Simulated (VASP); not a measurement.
# InAs in VASP: single point with PBE

Aim: the single point of InAs with PBE.

Program: VASP 6.6.1. These are calculated values, not measurements. Logs are shortened: lines on timing, memory, paths and dates and some standing lists are left out, and cuts for length are marked.

## 1. The cell of the first run

The cell holds a wire or tube with vacuum around it, 4 atoms: a = 11.500 Å, b = 9.300 Å, c = 4.822 Å, α = 90.00°, β = 90.00°, γ = 90.00°.

## 2. Single point, PBE, collinear spin

INCAR

```
PREC = Accurate
ENCUT = 520
EDIFF = 1E-7
ISMEAR = 0
SIGMA = 0.05
LREAL = F
LASPH = T
NELM = 150
ALGO = Normal
ISIF = 2
LWAVE = F
LCHARG = T
ISPIN = 2
MAGMOM = 0.5 0.5 0.5 0.5
LORBIT = 11
GGA = PE
LELF = T
LVHAR = T
NBANDS = 30
```

KPOINTS

```
Automatic mesh
0
Gamma
  1 1 14
```

POSCAR

```
InAs
1.0
   11.5000000000      0.0000000000      0.0000000000
    0.0000000000      9.3000000000      0.0000000000
    0.0000000000      0.0000000000      4.8217646608
In As
2 2
Direct
    0.3899379806      0.5000000000      0.0000000000
    0.6100620194      0.5000000000      0.5000000000
    0.3899379806      0.5000000000      0.5000000000
    0.6100620194      0.5000000000      0.0000000000
```

Potentials or basis: VASP PAW PBE potentials, release 64 (In_d, As).

Launch:

```
cat potpaw_PBE.64/In_d/POTCAR potpaw_PBE.64/As/POTCAR > POTCAR
mpirun -np 1 vasp_std > vasp.out
```

OUTCAR:

```text
PREC = Accurate
   ENCUT = 520
   EDIFF = 1E-7
   ISMEAR = 0
   LREAL = F
   LASPH = T
   NELM = 150
   ISIF = 2
   ISPIN = 2
   LORBIT = 11
   GGA = PE

 ion  position               nearest neighbor table
   1  0.390  0.500  0.000-   3 2.41   3 2.41   4 2.53   2 3.50   2 3.50
   2  0.610  0.500  0.500-   4 2.41   4 2.41   3 2.53   1 3.50   1 3.50
   3  0.390  0.500  0.500-   1 2.41   1 2.41   2 2.53
   4  0.610  0.500  0.000-   2 2.41   2 2.41   1 2.53

  LATTYP: Found a simple orthorhombic cell.
 ALAT       =     4.8217646608
 B/A-ratio  =     1.9287544404
 C/A-ratio  =     2.3850189317

  Lattice vectors:

 A1 = (   0.0000000000,   0.0000000000,  -4.8217646608)
 A2 = (   0.0000000000,   9.3000000000,   0.0000000000)
 A3 = (  11.5000000000,   0.0000000000,   0.0000000000)

Analysis of symmetry for initial positions (statically):
=====================================================================
 Subroutine PRICEL returns:
 Original cell was already a primitive cell.

 Routine SETGRP: Setting up the symmetry group for a
 simple orthorhombic supercell.

 Subroutine GETGRP returns: Found  8 space group operations
 (whereof  4 operations were pure point group operations)
 out of a pool of  8 trial point group operations.

The static configuration has the point symmetry C_2v.
 The point group associated with its full space group is D_2h.

Analysis of symmetry for dynamics (positions and initial velocities):
=====================================================================
 Subroutine PRICEL returns:
 Original cell was already a primitive cell.

 Routine SETGRP: Setting up the symmetry group for a
 simple orthorhombic supercell.

 Subroutine GETGRP returns: Found  8 space group operations
 (whereof  4 operations were pure point group operations)
 out of a pool of  8 trial point group operations.

The dynamic configuration has the point symmetry C_2v.
 The point group associated with its full space group is D_2h.

Analysis of structural, dynamic, and magnetic symmetry:
=====================================================================
 Subroutine PRICEL returns:
 Original cell was already a primitive cell.

 Routine SETGRP: Setting up the symmetry group for a
 simple orthorhombic supercell.

 Subroutine GETGRP returns: Found  8 space group operations
 (whereof  4 operations were pure point group operations)
 out of a pool of  8 trial point group operations.

The overall configuration has the point symmetry C_2v.
 The point group associated with its full space group is D_2h.

 Subroutine INISYM returns: Found  8 space group operations
 (whereof  4 operations are pure point group operations),
 and found     1 'primitive' translations

----------------------------------------------------------------------------------------

                                     Primitive cell

  volume of cell :     515.6877

  direct lattice vectors                    reciprocal lattice vectors
    11.500000000  0.000000000  0.000000000     0.086956522  0.000000000  0.000000000
     0.000000000  9.300000000  0.000000000     0.000000000  0.107526882  0.000000000
     0.000000000  0.000000000  4.821764661     0.000000000  0.000000000  0.207392951

  length of vectors
    11.500000000  9.300000000  4.821764661     0.086956522  0.107526882  0.207392951

  position of ions in fractional coordinates (direct lattice)
     0.389937981  0.500000000  0.000000000
     0.610062019  0.500000000  0.500000000
     0.389937981  0.500000000  0.500000000
     0.610062019  0.500000000  0.000000000

  ion indices of the primitive-cell ions
   primitive index   ion index
                 1           1
                 2           2
                 3           3
                 4           4

----------------------------------------------------------------------------------------

 KPOINTS: Automatic mesh

Automatic generation of k-mesh.
 Grid dimensions read from file:
 generate k-points for:    1    1   14

 Generating k-lattice:

  Cartesian coordinates                     Fractional coordinates (reciprocal lattice)
     0.086956522  0.000000000  0.000000000     1.000000000  0.000000000  0.000000000
     0.000000000  0.107526882  0.000000000     0.000000000  1.000000000  0.000000000
     0.000000000  0.000000000  0.014813782     0.000000000  0.000000000  0.071428571

  Length of vectors
     0.086956522  0.107526882  0.014813782

  Shift w.r.t. Gamma in fractional coordinates (k-lattice)
     0.000000000  0.000000000  0.000000000

 Subroutine IBZKPT returns following result:
 ===========================================

 Found      8 irreducible k-points:

 Following reciprocal coordinates:
            Coordinates               Weight
  0.000000  0.000000  0.000000      1.000000
  0.000000  0.000000  0.071429      2.000000
  0.000000  0.000000  0.142857      2.000000
  0.000000  0.000000  0.214286      2.000000
  0.000000  0.000000  0.285714      2.000000
  0.000000  0.000000  0.357143      2.000000
  0.000000  0.000000  0.428571      2.000000
  0.000000  0.000000  0.500000      1.000000
   k-points           NKPTS =      8   k-points in BZ     NKDIM =      8   number of bands    NBANDS=     30
   number of dos      NEDOS =    301   number of ions     NIONS =      4
   total plane-waves  NPLWV = 226800
   dimension x,y,z NGX =    90 NGY =   70 NGZ =   36
   dimension x,y,z NGXF=   180 NGYF=  140 NGZF=   72
   ions per type =               2   2
   NGX,Y,Z   is equivalent  to a cutoff of  13.01, 12.51, 12.41 a.u.
   NGXF,Y,Z  is equivalent  to a cutoff of  26.02, 25.03, 24.82 a.u.
 SYSTEM =  unknown system
   PREC   = accura    normal or accurate (medium, high low for compatibility)
   ISTART =      0    job   : 0-new  1-cont  2-samecut
   ICHARG =      2    charge: 1-file 2-atom 10-const
   ISPIN  =      2    spin polarized calculation?
   LNONCOLLINEAR =      F non collinear calculations
   LSORBIT =      F    spin-orbit coupling
   LASPH  =      T    aspherical Exc in radial PAW
   ENCUT  =  520.0 eV  38.22 Ry    6.18 a.u.  21.38 17.29  8.97*2*pi/ulx,y,z
   NELM   =    150;   NELMIN=  2; NELMDL= -5     # of ELM steps
   EDIFF  = 0.1E-06   stopping-criterion for ELM
   LREAL  =      F    real-space projection
   EDIFFG = 0.1E-05   stopping-criterion for IOM
   NSW    =      0    number of steps for IOM
   IBRION =     -1    ionic relax: 0-MD 1-quasi-New 2-CG
   NFREE  =      0    steps in history (QN), initial steepest desc. (CG)
   ISIF   =      2    stress and relaxation
   ISYM   =      2    0-nonsym 1-usesym 2-fastsym
   POTIM  = 0.5000    time-step for ionic-motion
   TEBEG  =    0.0;   TEEND  =   0.0 temperature during run
   PSTRESS=    0.0 pullay stress
   NELECT =      36.0000    total number of electrons
   NUPDOWN=      -1.0000    fix difference up-down
   EMIN   =  10.00;   EMAX   =-10.00  energy-range for DOS
   EFERMI =   0.00;   METHOD = LEGACY
   ISMEAR =     0;   SIGMA  =   0.05  broadening in eV -4-tet -1-fermi 0-gaus
   EFERMI_NEDOS =   21; number of points for ismear=-14 and -15
   IALGO  =     38    algorithm
   IMIX   =      4    mixing-type and parameters
     AMIX     =   0.40;   BMIX     =  1.00
     AMIX_MAG =   1.60;   BMIX_MAG =  1.00
  volume/ion in A,a.u.               =     128.92       870.01
  Fermi-wavevector in a.u.,A,eV,Ry     =   0.674083  1.273832  6.182323  0.454388
  Thomas-Fermi vector in A             =   1.750695
   LORBIT       =     11    0 simple, 1 ext, 2 COOP (PROOUT), +10 PAW based schemes
   GGA     = PE    functional components
   LHFCALC =     F    Hartree Fock is set to
   AEXX    =    0.0000 exact exchange contribution
   IVDW    =     0    specifies the selected vdW correction
   LEPSILON=     F    determine dielectric tensor
   LRPA    =     F    only Hartree local field effects (RPA)
 spin polarized calculation
 Gauss-broadening in eV      SIGMA  =   0.05
  energy-cutoff  :      520.00
  volume of cell :      515.69
 maximum number of plane-waves:     13952
 NGX is ok and might be reduce to    90

 number of electron      36.0000015 magnetization       0.3033898

 Free energy of the ion-electron system (eV)
  ---------------------------------------------------
  ext. energy  EPLUGINS =         0.00000000
  ---------------------------------------------------
  free energy    TOTEN  =       -11.18692258 eV

  energy without entropy =      -11.18023108  energy(sigma->0) =      -11.18357683

 E-fermi :  -2.8064     XC(G=0):  -2.9967

 val. band max:       -2.8118863795   @ k =   0.0000   0.0000   0.0714
 cond. band min:      -2.7840209889   @ k =   0.0000   0.0000   0.3571
 fundamental gap:      0.0278653907
 Fermi energy:        -2.8063661962

 spin component 1

 k-point     1 :       0.0000    0.0000    0.0000
  band No.  band energies     occupation
      1     -17.9747      1.00000
      2     -17.8112      1.00000
      3     -17.3585      1.00000
      4     -17.3066      1.00000
      5     -17.3015      1.00000
      6     -17.2699      1.00000
[... 253 lines left out ...]
     29       3.9510      0.00000
     30       3.9511      0.00000
 Fermi energy:        -2.8063661962

 spin component 2

 k-point     1 :       0.0000    0.0000    0.0000
  band No.  band energies     occupation
      1     -17.9625      1.00000
      2     -17.8007      1.00000
      3     -17.3545      1.00000
      4     -17.3001      1.00000
      5     -17.2971      1.00000
      6     -17.2634      1.00000
[... 253 lines left out ...]
     29       3.9850      0.00000
     30       3.9856      0.00000

------------------------ aborting loop because EDIFF is reached ----------------------------------------

  FORCE on cell =-STRESS in cart. coord.  units (eV):
  Direction    XX          YY          ZZ          XY          YZ          ZX
  --------------------------------------------------------------------------------------
  -------------------------------------------------------------------------------------
  Total        5.8868788      0.0466701     17.8117838      0.0000000      0.0000000      0.0000000
  in kB       18.2897966      0.1449982     55.3389862      0.0000000      0.0000000      0.0000000
  external PRESSURE =      24.5912603 kB  Pullay stress =       0.0000000 kB

 VOLUME and BASIS-vectors are now :
 -----------------------------------------------------------------------------
  energy-cutoff  :      520.00
  volume of cell :      515.69
      direct lattice vectors                 reciprocal lattice vectors
    11.500000000  0.000000000  0.000000000     0.086956522  0.000000000  0.000000000
     0.000000000  9.300000000  0.000000000     0.000000000  0.107526882  0.000000000
     0.000000000  0.000000000  4.821764661     0.000000000  0.000000000  0.207392951

 POSITION                                       TOTAL-FORCE (eV/Angst)
 -----------------------------------------------------------------------------------
      4.48429      4.65000      0.00000        -1.037819      0.000000      0.000000
      7.01571      4.65000      2.41088         1.037819      0.000000      0.000000
      4.48429      4.65000      2.41088        -1.312463      0.000000      0.000000
      7.01571      4.65000      0.00000         1.312463      0.000000      0.000000
 -----------------------------------------------------------------------------------
    total drift:                                0.000000      0.000000      0.000000

  FREE ENERGIE OF THE ION-ELECTRON SYSTEM (eV)
  ---------------------------------------------------
  free  energy   TOTEN  =       -11.1869225789 eV

  energy  without entropy=      -11.1802310814  energy(sigma->0) =      -11.18357683

 total charge

# of ion       s       p       d       tot
------------------------------------------
    1        0.935   0.712   9.901  11.548
    2        0.935   0.712   9.901  11.548
    3        1.241   1.583   0.030   2.854
    4        1.241   1.583   0.030   2.854
--------------------------------------------------
tot          4.353   4.590  19.861  28.804

 magnetization (x)

# of ion       s       p       d       tot
------------------------------------------
    1        0.008  -0.001   0.003   0.010
    2        0.008  -0.001   0.003   0.010
    3        0.006   0.056   0.000   0.062
    4        0.006   0.056   0.000   0.062
--------------------------------------------------
tot          0.029   0.110   0.007   0.145
```

Run time: 8 min. Hardware: 1 thread of Intel Xeon Platinum 8488C (Sapphire Rapids), shared host; peak memory 0.74 GiB.

Results:

| Quantity | Value |
| --- | --- |
| Free energy | -11.1869 eV |
| Largest force | 1.312 eV/Å |
| Net moment | 0.30 μB per cell |
| Site moments | In +0.01; As +0.06 μB |
| Valence electrons inside the program's atomic spheres | In 11.55; As 2.85 |

Forces on the atoms (eV/Å):
```
In  -1.038  0.000  0.000
In   1.038  0.000  0.000
As  -1.312  0.000  0.000
As   1.312  0.000  0.000
```

Caveat: a moment this small can come from the mesh or the smearing; spin-orbit coupling is left out, which moves the levels of the heavy elements.
